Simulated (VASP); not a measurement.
# MgO (Fm-3m) in VASP: notebook

The runs below take MgO through single point, with PBE.

Program: VASP 6.6.1. These are calculated values, not measurements. Logs are shortened: lines on timing, memory, paths and dates and some standing lists are left out, and cuts for length are marked.

## 1. The cell of the first run

Symmetry: Fm-3m, No. 225, cubic system. Conventional cell: a = 4.317 Å, b = 4.317 Å, c = 4.317 Å, α = 90.00°, β = 90.00°, γ = 90.00°. Mg (site symmetry m-3m) has 6 O at 2.16 Å within 2.9 Å. O (site symmetry m-3m) has 6 Mg at 2.16 Å within 2.9 Å.

## 2. Single point, PBE

File INCAR:

```
SYSTEM = MgO
  PREC = Accurate
  ENCUT = 600
  EDIFF = 1E-6
  ISMEAR = -1
  SIGMA = 0.1
  LREAL = .False.
  LASPH = .True.
  NELM = 120
  ALGO = Normal
  ISIF = 2
  LWAVE = .False.
  LCHARG = .False.
  GGA = PE
  ISYM = 0
  NBANDS = 11
  GGA_COMPAT = .False.
```

File KPOINTS:

```
Automatic mesh
0
Gamma
  7 7 7
  0 0 0
```

File POSCAR:

```
MgO
1.0
    0.0000000000      2.1587094300      2.1587094300
    2.1587094300      0.0000000000      2.1587094300
    2.1587094300      2.1587094300      0.0000000000
Mg O
1 1
Direct
    0.0000000000      0.0000000000      0.0000000000
    0.5000000000      0.5000000000      0.5000000000
```

Potentials or basis: VASP PAW PBE potentials, release 64 (Mg, O).

Command:

```console
$ cat potpaw_PBE.64/Mg/POTCAR potpaw_PBE.64/O/POTCAR > POTCAR
$ mpirun -np 1 vasp_std > vasp.out
```

OUTCAR:

```text
SYSTEM = MgO
   PREC = Accurate
   ENCUT = 600
   EDIFF = 1E-6
   ISMEAR = -1
   LREAL = .False.
   LASPH = .True.
   NELM = 120
   ISIF = 2
   GGA = PE
   ISYM = 0

 ion  position               nearest neighbor table
   1  0.000  0.000  0.000-   2 2.16   2 2.16   2 2.16   2 2.16   2 2.16   2 2.16
   2  0.500  0.500  0.500-   1 2.16   1 2.16   1 2.16   1 2.16   1 2.16   1 2.16

IMPORTANT INFORMATION: All symmetrisations will be switched off!
NOSYMM: (Re-)initialisation of all symmetry stuff for point group C_1.

----------------------------------------------------------------------------------------

                                     Primitive cell

  volume of cell :      20.1193

  direct lattice vectors                    reciprocal lattice vectors
     0.000000000  2.158709430  2.158709430    -0.231619871  0.231619871  0.231619871
     2.158709430  0.000000000  2.158709430     0.231619871 -0.231619871  0.231619871
     2.158709430  2.158709430  0.000000000     0.231619871  0.231619871 -0.231619871

  length of vectors
     3.052876153  3.052876153  3.052876153     0.401177385  0.401177385  0.401177385

  position of ions in fractional coordinates (direct lattice)
     0.000000000  0.000000000  0.000000000
     0.500000000  0.500000000  0.500000000

  ion indices of the primitive-cell ions
   primitive index   ion index
                 1           1
                 2           2

----------------------------------------------------------------------------------------

 KPOINTS: Automatic mesh

Automatic generation of k-mesh.
 Grid dimensions read from file:
 generate k-points for:    7    7    7

 Generating k-lattice:

  Cartesian coordinates                     Fractional coordinates (reciprocal lattice)
    -0.033088553  0.033088553  0.033088553     0.142857143  0.000000000  0.000000000
     0.033088553 -0.033088553  0.033088553     0.000000000  0.142857143  0.000000000
     0.033088553  0.033088553 -0.033088553     0.000000000  0.000000000  0.142857143

  Length of vectors
     0.057311055  0.057311055  0.057311055

  Shift w.r.t. Gamma in fractional coordinates (k-lattice)
     0.000000000  0.000000000  0.000000000

 Subroutine IBZKPT returns following result:
 ===========================================

 Found    172 irreducible k-points:

 Following reciprocal coordinates:
            Coordinates               Weight
  0.000000  0.000000  0.000000      1.000000
  0.142857  0.000000  0.000000      2.000000
  0.000000  0.142857  0.000000      2.000000
  0.000000  0.000000  0.142857      2.000000
[... 47 lines left out ...]
   POTIM  = 0.5000    time-step for ionic-motion
   TEBEG  =    0.0;   TEEND  =   0.0 temperature during run
   PSTRESS=    0.0 pullay stress
   NELECT =       8.0000    total number of electrons
   NUPDOWN=      -1.0000    fix difference up-down
   EMIN   =  10.00;   EMAX   =-10.00  energy-range for DOS
   EFERMI =   0.00;   METHOD = LEGACY
   ISMEAR =    -1;   SIGMA  =   0.10  broadening in eV -4-tet -1-fermi 0-gaus
   EFERMI_NEDOS =   21; number of points for ismear=-14 and -15
   IALGO  =     38    algorithm
   IMIX   =      4    mixing-type and parameters
     AMIX     =   0.40;   BMIX     =  1.00
     AMIX_MAG =   1.60;   BMIX_MAG =  1.00
  volume/ion in A,a.u.               =      10.06        67.89
  Fermi-wavevector in a.u.,A,eV,Ry     =   1.203836  2.274920 19.717848  1.449221
  Thomas-Fermi vector in A             =   2.339578
   LORBIT       =      0    0 simple, 1 ext, 2 COOP (PROOUT), +10 PAW based schemes
   GGA     = PE    functional components
   LHFCALC =     F    Hartree Fock is set to
   AEXX    =    0.0000 exact exchange contribution
   IVDW    =     0    specifies the selected vdW correction
   LEPSILON=     F    determine dielectric tensor
   LRPA    =     F    only Hartree local field effects (RPA)
 non-spin polarized calculation
  energy-cutoff  :      600.00
  volume of cell :       20.12
 maximum number of plane-waves:       683
   NGX = 13   NGY = 13   NGZ = 13

 number of electron       7.9999997 magnetization

 Free energy of the ion-electron system (eV)
  ---------------------------------------------------
  ext. energy  EPLUGINS =         0.00000000
  ---------------------------------------------------
  free energy    TOTEN  =       -11.89429758 eV

  energy without entropy =      -11.89429758  energy(sigma->0) =      -11.89429758

 E-fermi :   4.8216     XC(G=0): -10.7326

 val. band max:        2.6511663784   @ k =   0.0000   0.0000   0.0000
 cond. band min:       6.6901311517   @ k =   0.0000   0.0000   0.0000
 fundamental gap:      4.0389647733
 Fermi energy:         4.8215861944

 k-point     1 :       0.0000    0.0000    0.0000
  band No.  band energies     occupation
      1     -14.2491      2.00000
      2       2.6512      2.00000
      3       2.6512      2.00000
      4       2.6512      2.00000
      5       6.6901      0.00000
      6      18.0308      0.00000
      7      18.0308      0.00000
      8      18.0308      0.00000
      9      21.7562      0.00000
     10      23.4474      0.00000
     11      23.4474      0.00000
[... 309 lines left out ...]
 k-point    24 :       0.2857    0.2857    0.1429
  band No.  band energies     occupation
      1     -13.6519      2.00000
      2       0.1452      2.00000
      3       2.0775      2.00000
      4       2.1193      2.00000
      5       9.6588      0.00000
      6      14.2263      0.00000
      7      17.8486      0.00000
      8      18.9377      0.00000
      9      19.9958      0.00000
     10      24.0547      0.00000
     11      25.8165      0.00000

 [... further k-points ...]

------------------------ aborting loop because EDIFF is reached ----------------------------------------

  FORCE on cell =-STRESS in cart. coord.  units (eV):
  Direction    XX          YY          ZZ          XY          YZ          ZX
  --------------------------------------------------------------------------------------
  -------------------------------------------------------------------------------------
  Total       -0.8824131     -0.8824128     -0.8824125      0.0000036      0.0000035      0.0000034
  in kB      -70.2699986    -70.2699787    -70.2699521      0.0002847      0.0002750      0.0002688
  external PRESSURE =     -70.2699764 kB  Pullay stress =       0.0000000 kB

 VOLUME and BASIS-vectors are now :
 -----------------------------------------------------------------------------
  energy-cutoff  :      600.00
  volume of cell :       20.12
      direct lattice vectors                 reciprocal lattice vectors
     0.000000000  2.158709430  2.158709430    -0.231619871  0.231619871  0.231619871
     2.158709430  0.000000000  2.158709430     0.231619871 -0.231619871  0.231619871
     2.158709430  2.158709430  0.000000000     0.231619871  0.231619871 -0.231619871

 POSITION                                       TOTAL-FORCE (eV/Angst)
 -----------------------------------------------------------------------------------
      0.00000      0.00000      0.00000        -0.000000      0.000000      0.000000
      2.15871      2.15871      2.15871         0.000000     -0.000000     -0.000000
 -----------------------------------------------------------------------------------
    total drift:                                0.000000     -0.000001     -0.000000

  FREE ENERGIE OF THE ION-ELECTRON SYSTEM (eV)
  ---------------------------------------------------
  free  energy   TOTEN  =       -11.8942975800 eV

  energy  without entropy=      -11.8942975799  energy(sigma->0) =      -11.89429758
```

Wall time 21 s (1 thread of Intel Xeon 8481C, shared host); peak memory 0.18 GiB.

What came out:

* Free energy: -11.8943 eV
* Pressure: -7.0 GPa
* Band gap on the k mesh: 4.04 eV

Caveat: the cell stands under tension.

## 3. Single point, PBE

File INCAR:

```
PREC = Accurate
ENCUT = 600
EDIFF = 1E-6
ISMEAR = -1
SIGMA = 0.1
LREAL = False
LASPH = True
NELM = 120
ALGO = Normal
ISIF = 2
LWAVE = False
LCHARG = False
GGA = PE
NBANDS = 11
GGA_COMPAT = False
```

File KPOINTS:

```
regular mesh
0
Gamma
  7 7 7
```

POSCAR is that of step 2.

Potentials or basis: VASP PAW PBE potentials, release 64 (Mg, O).

Command:

```console
$ cat potpaw_PBE.64/Mg/POTCAR potpaw_PBE.64/O/POTCAR > POTCAR
$ mpirun -np 1 vasp_std > vasp.out
```

OUTCAR:

```text
PREC = Accurate
   ENCUT = 600
   EDIFF = 1E-6
   ISMEAR = -1
   LREAL = False
   LASPH = True
   NELM = 120
   ISIF = 2
   GGA = PE

 ion  position               nearest neighbor table
   1  0.000  0.000  0.000-   2 2.16   2 2.16   2 2.16   2 2.16   2 2.16   2 2.16
   2  0.500  0.500  0.500-   1 2.16   1 2.16   1 2.16   1 2.16   1 2.16   1 2.16

  LATTYP: Found a face centered cubic cell.
 ALAT       =     4.3174188600

  Lattice vectors:

 A1 = (   0.0000000000,   2.1587094300,   2.1587094300)
 A2 = (   2.1587094300,   0.0000000000,   2.1587094300)
 A3 = (   2.1587094300,   2.1587094300,   0.0000000000)

Analysis of symmetry for initial positions (statically):
=====================================================================
 Subroutine PRICEL returns:
 Original cell was already a primitive cell.

 Routine SETGRP: Setting up the symmetry group for a
 face centered cubic supercell.

 Subroutine GETGRP returns: Found 48 space group operations
 (whereof 48 operations were pure point group operations)
 out of a pool of 48 trial point group operations.

The static configuration has the point symmetry O_h .

Analysis of symmetry for dynamics (positions and initial velocities):
=====================================================================
 Subroutine PRICEL returns:
 Original cell was already a primitive cell.

 Routine SETGRP: Setting up the symmetry group for a
 face centered cubic supercell.

 Subroutine GETGRP returns: Found 48 space group operations
 (whereof 48 operations were pure point group operations)
 out of a pool of 48 trial point group operations.

The dynamic configuration has the point symmetry O_h .

 Subroutine INISYM returns: Found 48 space group operations
 (whereof 48 operations are pure point group operations),
 and found     1 'primitive' translations

----------------------------------------------------------------------------------------

                                     Primitive cell

  volume of cell :      20.1193

  direct lattice vectors                    reciprocal lattice vectors
     0.000000000  2.158709430  2.158709430    -0.231619871  0.231619871  0.231619871
     2.158709430  0.000000000  2.158709430     0.231619871 -0.231619871  0.231619871
     2.158709430  2.158709430  0.000000000     0.231619871  0.231619871 -0.231619871

  length of vectors
     3.052876153  3.052876153  3.052876153     0.401177385  0.401177385  0.401177385

  position of ions in fractional coordinates (direct lattice)
     0.000000000  0.000000000  0.000000000
     0.500000000  0.500000000  0.500000000

  ion indices of the primitive-cell ions
   primitive index   ion index
                 1           1
                 2           2

----------------------------------------------------------------------------------------

 KPOINTS: regular mesh

Automatic generation of k-mesh.
 Grid dimensions read from file:
 generate k-points for:    7    7    7

 Generating k-lattice:

  Cartesian coordinates                     Fractional coordinates (reciprocal lattice)
    -0.033088553  0.033088553  0.033088553     0.142857143  0.000000000  0.000000000
     0.033088553 -0.033088553  0.033088553     0.000000000  0.142857143  0.000000000
     0.033088553  0.033088553 -0.033088553     0.000000000  0.000000000  0.142857143

  Length of vectors
     0.057311055  0.057311055  0.057311055

  Shift w.r.t. Gamma in fractional coordinates (k-lattice)
     0.000000000  0.000000000  0.000000000

 Subroutine IBZKPT returns following result:
 ===========================================

 Found     20 irreducible k-points:

 Following reciprocal coordinates:
            Coordinates               Weight
  0.000000  0.000000  0.000000      1.000000
  0.142857  0.000000  0.000000      8.000000
  0.285714  0.000000  0.000000      8.000000
  0.428571  0.000000  0.000000      8.000000
  0.142857  0.142857  0.000000      6.000000
  0.285714  0.142857  0.000000     24.000000
[... 12 lines left out ...]
 -0.428571  0.428571  0.142857     24.000000
 -0.285714  0.428571  0.142857     24.000000
   k-points           NKPTS =     20   k-points in BZ     NKDIM =     20   number of bands    NBANDS=     11
   number of dos      NEDOS =    301   number of ions     NIONS =      2
   total plane-waves  NPLWV =  13824
   dimension x,y,z NGX =    24 NGY =   24 NGZ =   24
   dimension x,y,z NGXF=    48 NGYF=   48 NGZF=   48
   ions per type =               1   1
   NGX,Y,Z   is equivalent  to a cutoff of  13.07, 13.07, 13.07 a.u.
   NGXF,Y,Z  is equivalent  to a cutoff of  26.14, 26.14, 26.14 a.u.
 SYSTEM =  unknown system
   PREC   = accura    normal or accurate (medium, high low for compatibility)
   ISTART =      0    job   : 0-new  1-cont  2-samecut
   ICHARG =      2    charge: 1-file 2-atom 10-const
   ISPIN  =      1    spin polarized calculation?
   LNONCOLLINEAR =      F non collinear calculations
   LSORBIT =      F    spin-orbit coupling
   LASPH  =      T    aspherical Exc in radial PAW
   ENCUT  =  600.0 eV  44.10 Ry    6.64 a.u.   6.10  6.10  6.10*2*pi/ulx,y,z
   NELM   =    120;   NELMIN=  2; NELMDL= -5     # of ELM steps
   EDIFF  = 0.1E-05   stopping-criterion for ELM
   LREAL  =      F    real-space projection
   EDIFFG = 0.1E-04   stopping-criterion for IOM
   NSW    =      0    number of steps for IOM
   IBRION =     -1    ionic relax: 0-MD 1-quasi-New 2-CG
   NFREE  =      0    steps in history (QN), initial steepest desc. (CG)
   ISIF   =      2    stress and relaxation
   ISYM   =      2    0-nonsym 1-usesym 2-fastsym
   POTIM  = 0.5000    time-step for ionic-motion
   TEBEG  =    0.0;   TEEND  =   0.0 temperature during run
   PSTRESS=    0.0 pullay stress
   NELECT =       8.0000    total number of electrons
   NUPDOWN=      -1.0000    fix difference up-down
   EMIN   =  10.00;   EMAX   =-10.00  energy-range for DOS
   EFERMI =   0.00;   METHOD = LEGACY
   ISMEAR =    -1;   SIGMA  =   0.10  broadening in eV -4-tet -1-fermi 0-gaus
   EFERMI_NEDOS =   21; number of points for ismear=-14 and -15
   IALGO  =     38    algorithm
   IMIX   =      4    mixing-type and parameters
     AMIX     =   0.40;   BMIX     =  1.00
     AMIX_MAG =   1.60;   BMIX_MAG =  1.00
  volume/ion in A,a.u.               =      10.06        67.89
  Fermi-wavevector in a.u.,A,eV,Ry     =   1.203836  2.274920 19.717848  1.449221
  Thomas-Fermi vector in A             =   2.339578
   LORBIT       =      0    0 simple, 1 ext, 2 COOP (PROOUT), +10 PAW based schemes
   GGA     = PE    functional components
   LHFCALC =     F    Hartree Fock is set to
   AEXX    =    0.0000 exact exchange contribution
   IVDW    =     0    specifies the selected vdW correction
   LEPSILON=     F    determine dielectric tensor
   LRPA    =     F    only Hartree local field effects (RPA)
 non-spin polarized calculation
  energy-cutoff  :      600.00
  volume of cell :       20.12
 maximum number of plane-waves:       683
   NGX = 13   NGY = 13   NGZ = 13

 number of electron       7.9999997 magnetization

 Free energy of the ion-electron system (eV)
  ---------------------------------------------------
  ext. energy  EPLUGINS =         0.00000000
  ---------------------------------------------------
  free energy    TOTEN  =       -11.89429806 eV

  energy without entropy =      -11.89429806  energy(sigma->0) =      -11.89429806

 E-fermi :   4.8216     XC(G=0): -10.7330

 val. band max:        2.6513584116   @ k =   0.0000   0.0000   0.0000
 cond. band min:       6.6897938197   @ k =   0.0000   0.0000   0.0000
 fundamental gap:      4.0384354080
 Fermi energy:         4.8215907769

 k-point     1 :       0.0000    0.0000    0.0000
  band No.  band energies     occupation
      1     -14.2491      2.00000
      2       2.6514      2.00000
      3       2.6514      2.00000
      4       2.6514      2.00000
      5       6.6898      0.00000
      6      18.0304      0.00000
      7      18.0304      0.00000
      8      18.0304      0.00000
      9      21.7549      0.00000
     10      23.4473      0.00000
     11      23.4473      0.00000
[... 253 lines left out ...]
 k-point    20 :      -0.2857    0.4286    0.1429
  band No.  band energies     occupation
      1     -12.8920      2.00000
      2      -0.2544      2.00000
      3      -0.0708      2.00000
      4       1.3113      2.00000
      5      13.1277      0.00000
      6      13.9678      0.00000
      7      14.1227      0.00000
      8      17.8790      0.00000
      9      22.2654      0.00000
     10      24.5636      0.00000
     11      28.3053      0.00000

------------------------ aborting loop because EDIFF is reached ----------------------------------------

  FORCE on cell =-STRESS in cart. coord.  units (eV):
  Direction    XX          YY          ZZ          XY          YZ          ZX
  --------------------------------------------------------------------------------------
  -------------------------------------------------------------------------------------
  Total       -0.8873827     -0.8873827     -0.8873827     -0.0000000     -0.0000000      0.0000000
  in kB      -70.6657527    -70.6657527    -70.6657527     -0.0000000     -0.0000000      0.0000000
  external PRESSURE =     -70.6657527 kB  Pullay stress =       0.0000000 kB

 VOLUME and BASIS-vectors are now :
 -----------------------------------------------------------------------------
  energy-cutoff  :      600.00
  volume of cell :       20.12
      direct lattice vectors                 reciprocal lattice vectors
     0.000000000  2.158709430  2.158709430    -0.231619871  0.231619871  0.231619871
     2.158709430  0.000000000  2.158709430     0.231619871 -0.231619871  0.231619871
     2.158709430  2.158709430  0.000000000     0.231619871  0.231619871 -0.231619871

 POSITION                                       TOTAL-FORCE (eV/Angst)
 -----------------------------------------------------------------------------------
      0.00000      0.00000      0.00000         0.000000      0.000000      0.000000
      2.15871      2.15871      2.15871        -0.000000     -0.000000      0.000000
 -----------------------------------------------------------------------------------
    total drift:                               -0.000000     -0.000000      0.000000

  FREE ENERGIE OF THE ION-ELECTRON SYSTEM (eV)
  ---------------------------------------------------
  free  energy   TOTEN  =       -11.8942980614 eV

  energy  without entropy=      -11.8942980613  energy(sigma->0) =      -11.89429806
```

stdout:

```text
POSCAR found type information on POSCAR MgO
 POSCAR found :  2 types and       2 ions
 scaLAPACK will be used
 LDA part: xc-table for (Slater+PW92), standard interpolation
 POSCAR, INCAR and KPOINTS ok, starting setup
 FFT: planning ... GRIDC
 FFT: planning ... GRID_SOFT
 FFT: planning ... GRID
 WAVECAR not read
 entering main loop
```

Wall time 5.6 s (1 thread of Intel Xeon 8481C, shared host); peak memory 0.14 GiB.

Results:

```
Free energy            : -11.8943 eV
Pressure               : -7.1 GPa
Band gap on the k mesh : 4.04 eV
```

Levels at points of the mesh, in eV from the valence-band top:
```tsv
k point	band 2	band 3	band 4	band 5	band 6	band 7
(0.00, 0.00, 0.00)	0.00	0.00	0.00	4.04	15.38	15.38
```

Caveat: the cell stands under tension. A hybrid or GW would open this gap; PBE tends to underestimate it.
